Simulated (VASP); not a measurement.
# Sc2Si2O7 in VASP: notebook, part 2 of 2

VASP 6.6.1. The steps go on from the part before.

### 3 Single point, PBE

This run uses another cell than the first one, of 11.99 Å³/atom.

Contents of INCAR:

```
PREC     = Accurate       # precision mode
ENCUT    = 520            # plane-wave cutoff, eV
EDIFF    = 1E-6           # SCF threshold, eV
ISMEAR   = 0              # smearing method
SIGMA    = 0.1            # smearing width, eV
LREAL    = False          # projectors in reciprocal space
LASPH    = True           # aspherical terms in the spheres
NELM     = 120            # most SCF steps
ALGO     = Normal         # electronic algorithm
ISIF     = 2              # what is computed and relaxed
LWAVE    = False          # write WAVECAR
LCHARG   = False          # write CHGCAR
GGA      = PE             # functional
NBANDS   = 47             # bands
GGA_COMPAT= False
```

Contents of KPOINTS:

```
Automatic mesh
0
Gamma
  3 3 3
```

Contents of POSCAR:

```
Sc2Si2O7
1.0
    4.5393630000     -0.5415660000      0.0902340000
    0.2233880000      5.5055480000      1.0201070000
    0.9486330000      0.1689740000      5.3216400000
O Sc Si
7 2 2
Direct
    0.5936011581      0.7799851226      0.1719416777
    0.2571225740     -0.0083529995      0.8532891655
    0.3512672839      0.7752490477      0.4157655850
    0.4874531430      0.2989677036      1.0702120222
    1.1435299635      0.5051852679      0.1410525119
    0.6805055337      0.8384388630      0.6802126620
    1.0584582394      0.2851996339      0.5228361814
    0.5017198994      0.4669100301      0.4283017296
    0.0518930979      0.0809546736      0.1579041515
    0.3818862841      0.7392559450      0.9262640293
    0.7049063077      0.1467747569      0.7149905907
```

Potentials or basis: VASP PAW PBE potentials, release 64 (O, Sc_sv, Si).

The run is started by

```
$ cat potpaw_PBE.64/O/POTCAR potpaw_PBE.64/Sc_sv/POTCAR potpaw_PBE.64/Si/POTCAR > POTCAR
$ mpirun -np 1 vasp_std > vasp.out
```

OUTCAR:

```text
PREC = Accurate
   ENCUT = 520
   EDIFF = 1E-6
   ISMEAR = 0
   LREAL = False
   LASPH = True
   NELM = 120
   ISIF = 2
   GGA = PE

 ion  position               nearest neighbor table
   1  0.594  0.780  0.172-   3 1.55  10 1.83   8 1.95   9 2.57
   2  0.257  0.992  0.853-  10 1.56   9 1.92  11 2.09
   3  0.351  0.775  0.416-   1 1.55   8 1.90   9 2.60
   4  0.487  0.299  0.070-   9 2.17   8 2.34  11 2.35  10 2.53
   5  0.144  0.505  0.141-  10 1.70   9 2.36   8 2.45
   6  0.681  0.838  0.680-  10 1.68  11 1.78
[... 919 lines left out ...]
  external PRESSURE =      97.8467270 kB  Pullay stress =       0.0000000 kB

 VOLUME and BASIS-vectors are now :
 -----------------------------------------------------------------------------
  energy-cutoff  :      520.00
  volume of cell :      131.87
      direct lattice vectors                 reciprocal lattice vectors
     4.539363000 -0.541566000  0.090234000     0.220876815 -0.001676574 -0.039320160
     0.223388000  5.505548000  1.020107000     0.021971269  0.182543121 -0.009712741
     0.948633000  0.168974000  5.321640000    -0.007956879 -0.034963326  0.190440550

 POSITION                                       TOTAL-FORCE (eV/Angst)
 -----------------------------------------------------------------------------------
      3.03192      4.00183      1.76424         0.778863      2.154683     -0.635825
      2.19815      5.46449      5.57568        -2.235848      1.020742      0.733243
      2.16212      4.14819      3.03509        -1.880073      2.860553     -1.120893
      2.34612      1.39386      0.72261         3.003933     -2.545240     -0.545268
      0.89819      2.72743      1.27893        -1.668526      3.756182     -3.158545
      3.92163      4.36246      4.53655         1.921114     -0.779508      1.017455
      0.82505      1.62687      3.07856        -1.526827     -1.971034      2.479111
      2.78809      2.37125      2.80084        -2.071432     -3.358268     -1.958662
      0.40344      0.44428      0.92757         1.203086      2.817533      2.397184
      2.77735      4.01971      5.71782         0.339141     -4.820812      1.449329
      3.91088      0.54714      4.01825         2.136568      0.865167     -0.657130
 -----------------------------------------------------------------------------------
    total drift:                                0.001050     -0.001471     -0.000474

  FREE ENERGIE OF THE ION-ELECTRON SYSTEM (eV)
  ---------------------------------------------------
  free  energy   TOTEN  =       -74.8994133302 eV

  energy  without entropy=      -74.8993829153  energy(sigma->0) =      -74.89939812
```

OSZICAR:

```text
N       E                     dE             d eps       ncg     rms          rms(c)
DAV:   1     0.113584559021E+04    0.11358E+04   -0.33879E+04  1316   0.158E+03
DAV:   2     0.135625192090E+03   -0.10002E+04   -0.96858E+03  1316   0.525E+02
DAV:   3    -0.739430365894E+02   -0.20957E+03   -0.20164E+03  2017   0.212E+02
DAV:   4    -0.907161752375E+02   -0.16773E+02   -0.16633E+02  2184   0.767E+01
DAV:   5    -0.909336523584E+02   -0.21748E+00   -0.21690E+00  2136   0.107E+01    0.278E+01
DAV:   6    -0.760170840846E+02    0.14917E+02   -0.87586E+01  2160   0.595E+01    0.141E+01
DAV:   7    -0.754296346231E+02    0.58745E+00   -0.17540E+01  2032   0.217E+01    0.806E+00
DAV:   8    -0.749477196638E+02    0.48191E+00   -0.27136E+00  2176   0.100E+01    0.423E+00
DAV:   9    -0.749086730505E+02    0.39047E-01   -0.58138E-01  1872   0.450E+00    0.142E+00
DAV:  10    -0.748981443971E+02    0.10529E-01   -0.72046E-02  1984   0.197E+00    0.501E-01
DAV:  11    -0.748999229212E+02   -0.17785E-02   -0.54666E-02  1784   0.129E+00    0.306E-01
DAV:  12    -0.748991745065E+02    0.74841E-03   -0.57796E-03  1992   0.538E-01    0.170E-01
DAV:  13    -0.748993389032E+02   -0.16440E-03   -0.28363E-03  1872   0.282E-01    0.677E-02
DAV:  14    -0.748993922207E+02   -0.53317E-04   -0.30722E-04  1944   0.120E-01    0.327E-02
DAV:  15    -0.748994126474E+02   -0.20427E-04   -0.10052E-04  1992   0.597E-02    0.146E-02
DAV:  16    -0.748994125347E+02    0.11278E-06   -0.25153E-05  2048   0.326E-02    0.436E-03
DAV:  17    -0.748994133302E+02   -0.79554E-06   -0.38544E-06  1384   0.115E-02
   1 F= -.74899413E+02 E0= -.74899398E+02  d E =-.304149E-04
```

stdout:

```text
POSCAR found type information on POSCAR O ScSi
 POSCAR found :  3 types and      11 ions
 scaLAPACK will be used
 LDA part: xc-table for (Slater+PW92), standard interpolation
 POSCAR, INCAR and KPOINTS ok, starting setup
 FFT: planning ... GRIDC
 FFT: planning ... GRID_SOFT
 FFT: planning ... GRID
 WAVECAR not read
 entering main loop
```

Run time: 2 min. Hardware: 1 thread of Intel Xeon 8481C, shared host; peak memory 0.26 GiB.

What came out:

```
Free energy            : -74.8994 eV
Pressure               : 9.8 GPa
Largest force          : 5.184 eV/Å
Band gap on the k mesh : 0.48 eV (least direct gap 0.60 eV)
```

Forces in eV/Å, atoms in the order of the input:
```
O    0.779  2.155 -0.636
O   -2.236  1.021  0.733
O   -1.880  2.861 -1.121
O    3.004 -2.545 -0.545
O   -1.669  3.756 -3.159
O    1.921 -0.780  1.017
O   -1.527 -1.971  2.479
Sc  -2.071 -3.358 -1.959
Sc   1.203  2.818  2.397
Si   0.339 -4.821  1.449
Si   2.137  0.865 -0.657
```

Caveat: the k points lie up to 0.47 Å⁻¹ apart; semilocal functionals underestimate gaps, and a narrow one can read as zero.

### 4 Single point, PBE

This run uses another cell than the first one, of 14.09 Å³/atom.

Contents of INCAR:

```
SYSTEM = Sc2Si2O7
PREC = Accurate
ENCUT = 520
EDIFF = 1E-6
ISMEAR = 0
SIGMA = 0.1
LREAL = .FALSE.
LASPH = .TRUE.
NELM = 120
ALGO = Normal
ISIF = 2
LWAVE = .FALSE.
LCHARG = .TRUE.
GGA = PE
LELF = .TRUE.
LVHAR = .TRUE.
NBANDS = 47
GGA_COMPAT = .FALSE.
```

Contents of KPOINTS:

```
Automatic mesh
0
G
  3 3 3
  0 0 0
```

Contents of POSCAR:

```
Sc2Si2O7
1.0
    4.7908410000     -0.5715690000      0.0952330000
    0.2357630000      5.8105520000      1.0766200000
    1.0011870000      0.1783360000      5.6164560000
O Sc Si
7 2 2
Direct
    0.6506697631      0.7722980103      0.1658774292
    0.1711649861     -0.0532732461      0.9316098064
    0.3017890158      0.7875380399      0.3316857681
    0.6036522373      0.2358659185      1.1124042317
    1.0822529295      0.5349585552      0.0505378707
    0.6888540943      0.7817380429      0.6201445442
    1.0654370246      0.1743686660      0.5391259974
    0.4889269670      0.4570166691      0.3995008119
    0.0604845998      0.1230569841      0.1768017518
    0.3591293512      0.7216397833      0.9573710203
    0.7137517854      0.2216113967      0.7130015822
```

The run is started by

```
$ cat potpaw_PBE.64/O/POTCAR potpaw_PBE.64/Sc_sv/POTCAR potpaw_PBE.64/Si/POTCAR > POTCAR
$ mpirun -np 1 vasp_std > vasp.out
```

It took 3 min on 1 thread of Intel Xeon 8481C, shared host; peak memory 0.29 GiB.

Results (log left out):

- Free energy: -74.1467 eV
- Pressure: -14.1 GPa
- Largest force: 4.244 eV/Å
- Band gap on the k mesh: 0.68 eV (least direct gap 0.71 eV)

Forces in eV/Å, atoms in the order of the input:
```
O   -3.572  0.158 -0.600
O    1.662  1.300 -0.604
O    1.928 -1.834 -0.562
O    0.352  0.393 -0.963
O    1.123 -3.922 -0.274
O   -2.431 -0.736  3.289
O   -1.846  2.824  0.976
Sc  -1.672  1.485 -1.296
Sc  -0.196  0.154  0.575
Si   1.396  2.703 -1.559
Si   3.256 -2.525  1.017
```

Stress tensor (GPa, compression positive):
```
-19.39   2.03  14.75
  2.03  -7.24 -12.07
 14.75 -12.07 -15.54
```

Levels at points of the mesh, in eV from the valence-band top:
| k point | band 34 | band 35 | band 36 | band 37 | band 38 | band 39 |
| --- | --- | --- | --- | --- | --- | --- |
| (0.00, 0.00, 0.00) | -0.90 | -0.75 | -0.03 | 0.85 | 1.26 | 2.07 |

Caveat: the k points lie up to 0.45 Å⁻¹ apart; semilocal functionals underestimate gaps, and a narrow one can read as zero.

### 5 Summary

| cell | gap on the mesh (eV) | pressure (GPa) | largest force (eV/Å) |
| --- | --- | --- | --- |
| a = 4.495, b = 5.509, c = 5.317 Å, angles 77.5, 79.1, 94.2°, 11 atoms, atomic positions A | 0.13 | -3.1 | 5.31 |
| a = 4.572, b = 5.604, c = 5.408 Å, angles 77.5, 79.1, 94.2°, 11 atoms, atomic positions B | 0.48 | 9.8 | 5.18 |
| a = 4.826, b = 5.914, c = 5.708 Å, angles 77.5, 79.1, 94.2°, 11 atoms, atomic positions C | 0.68 | -14.1 | 4.24 |

Alike in all rows: task single point; level PBE; potentials or basis VASP PAW PBE potentials, release 64 (O, Sc_sv, Si); no spin polarisation; k mesh 3 × 3 × 3; cutoff (eV) 520; smearing gaussian 0.1 eV.

Caveats: all runs use coarse meshes; semilocal functionals underestimate gaps, and a narrow one can read as zero.

Absolute energies hang on the potentials; compare differences alone.
